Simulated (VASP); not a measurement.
Here is a VASP 6.6.1 calculation.

File INCAR:

```
ALGO = Normal
EDIFF = 1E-7
EDIFFG = -0.03
ENCUT = 520
GGA = PS
IBRION = 2
ISIF = 2
ISMEAR = -1
ISYM = 0
LASPH = True
LCHARG = False
LREAL = Auto
LWAVE = False
NCORE = 4
NELECT = 258.0
NELM = 100
NSW = 100
PREC = Accurate
SIGMA = 0.05
```

Contents of KPOINTS:

```
Automatic mesh
0
Gamma
  1 1 1
  0.25 0.25 0.25
```

The input POSCAR:

```
B32HN32
1.0
    7.2115910000      0.0000000000      0.0000000000
    0.0000000000      7.2115910000      0.0000000000
    0.0000000000      0.0000000000      7.2115910000
B N H
32 32 1
Direct
    0.0006760000      0.9993000000      0.0023350000
    0.9998290000      0.9962880000      0.4993910000
    0.0057030000      0.4991620000      0.9989730000
    0.0024270000      0.5029610000      0.4987370000
    0.5012570000      0.9979840000      0.9997260000
    0.4998590000      0.0030490000      0.5008230000
    0.4964590000      0.5023580000      0.9963720000
    0.5023430000      0.5012660000      0.5007440000
    0.2503060000      0.2470170000      0.9998680000
    0.2460920000      0.2488710000      0.4997880000
    0.2503970000      0.7489460000      0.9997530000
    0.2484900000      0.7491430000      0.4998680000
    0.7482930000      0.2481420000      0.0013530000
    0.7460740000      0.2509230000      0.4948700000
    0.7438770000      0.7458140000      0.0014130000
    0.7452060000      0.7473040000      0.4986980000
    0.2536460000      0.0000890000      0.2511120000
    0.2500720000      0.0008150000      0.7491480000
    0.2481090000      0.4976470000      0.2481110000
    0.2495040000      0.4940780000      0.7526750000
    0.7551930000      0.9973960000      0.2459200000
    0.7510670000      0.0069820000      0.7457940000
    0.7485140000      0.5001970000      0.2562830000
    0.7501550000      0.4972150000      0.7468960000
    0.0024750000      0.2495940000      0.2547890000
    0.0008020000      0.2473170000      0.7483580000
    0.0004000000      0.7482620000      0.2528390000
    0.9993390000      0.7505260000      0.7491350000
    0.5034570000      0.2461390000      0.2515040000
    0.4966020000      0.2516080000      0.7530760000
    0.4975910000      0.7454400000      0.2548010000
    0.5034750000      0.7488370000      0.7515770000
    0.1245350000      0.1218800000      0.1230920000
    0.1219920000      0.1271600000      0.6192180000
    0.1191750000      0.6268230000      0.1263940000
    0.1279410000      0.6275410000      0.6278360000
    0.6286670000      0.1204440000      0.1296710000
    0.6254360000      0.1263310000      0.6244420000
    0.6272780000      0.6229590000      0.1196170000
    0.6226810000      0.6244300000      0.6245800000
    0.3738260000      0.3723800000      0.1283590000
    0.3739480000      0.3743610000      0.6255020000
    0.3759590000      0.8736180000      0.1248400000
    0.3740310000      0.8756730000      0.6218710000
    0.8731160000      0.3723940000      0.1218960000
    0.8754760000      0.3720990000      0.6268440000
    0.8748100000      0.8730630000      0.1240830000
    0.8722260000      0.8800480000      0.6234560000
    0.3790560000      0.1292430000      0.3770930000
    0.3747000000      0.1311760000      0.8775770000
    0.3768410000      0.6221660000      0.3807520000
    0.3692890000      0.6233930000      0.8741310000
    0.8726260000      0.1281080000      0.3760660000
    0.8718330000      0.1232720000      0.8751300000
    0.8724290000      0.6252610000      0.3739330000
    0.8746750000      0.6261950000      0.8719980000
    0.1269470000      0.3761350000      0.3757440000
    0.1252640000      0.3749640000      0.8760940000
    0.1256730000      0.8697550000      0.3680980000
    0.1224570000      0.8780150000      0.8725650000
    0.6233940000      0.3783230000      0.3761200000
    0.6293880000      0.3757970000      0.8736570000
    0.6267920000      0.8795960000      0.3714940000
    0.6237480000      0.8726150000      0.8748430000
    0.3752160000      0.3745400000      0.3770480000
```

Potentials or basis: VASP PAW PBE potentials, release 64 (B, N, H).

Launch:

```sh
$ cat potpaw_PBE.64/B/POTCAR potpaw_PBE.64/N/POTCAR potpaw_PBE.64/H/POTCAR > POTCAR
$ mpirun -np 4 vasp_std > vasp.out
```

Task: What does it give for the energy gained by relaxing?

Result: 38.8 meV/atom.

The path:
```tsv
step	energy change (eV)	largest force (eV/Å)	pressure (GPa)
1	0.0000	3.7086	10.08
2	0.2616	4.0743	11.67
3	-2.2364	0.9950	9.66
4	-2.4063	0.8283	9.66
5	-2.4761	0.4625	9.61
6	-2.4970	0.3283	9.56
7	-2.5077	0.1670	9.57
8	-2.5153	0.1232	9.55
9	-2.5156	0.0965	9.56
10	-2.5181	0.0612	9.55
11	-2.5181	0.0581	9.55
12	-2.5188	0.0237	9.56
```

Caveat: the cell carries a net charge on a neutralising background, which shifts energy and pressure; the cell is charged against a uniform background, so pressure and absolute levels hang on convention; the PAW data sets were made with another functional, which shifts forces and pressure a little.

Cost: the PBEsol relaxation behind this (65 atoms in its input) took 26 min of wall time on 4 MPI ranks of virtual AMD Turin. The host was shared with other jobs.
